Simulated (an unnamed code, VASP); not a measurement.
**One calculation of Sb, two programs**

```
Sb
1.0
     2.14560    1.23876    3.65874
    -2.14560    1.23876    3.65874
     0.00000   -2.47753    3.65874
Sb
2
Cartesian
  0.0000 0.0000 2.5897
  0.0000 0.0000 8.3865
```

Alike in both runs: task single point; functional LDA; k mesh 9 × 9 × 9; occupations fermi-dirac, width 0.2 eV; no spin polarisation.

```csv
,VASP,unnamed code
version,VASP 6.6.1,unnamed code
potentials or method,"VASP PAW LDA potentials, release 64 (Sb), cutoff 520 eV","plane waves (420 eV) with PAW, scalar-relativistic"
valence electrons in the cell,10,30
```

The unnamed code gave:

* pressure (GPa): 0.0

Task: What did VASP give for the same quantities?

Result: Pressure (GPa): 0.3.

LDA's correlation is that of Perdew and Zunger in VASP and of Perdew and Wang (1992) in the unnamed code. VASP's potentials hold 10 valence electrons a cell and the unnamed code's 30, so a difference there can come from the potentials and not from the codes.

Neither program's run includes spin-orbit coupling.

Cost of the runs:

- unnamed code: 4.1 s of wall time on 2 threads of an Intel Xeon Platinum 8259CL (Skylake/Cascade Lake), started by `dft run input.yaml --threads 2 --pin off --max-ram 5120MiB --backend cpu --events-out ev --progress --plain --runs-dir out`.

Each run was timed once on a shared host, so it is rough. A time includes anything else that the run computed. The unnamed code was a development build. These times show the scale of the cost.
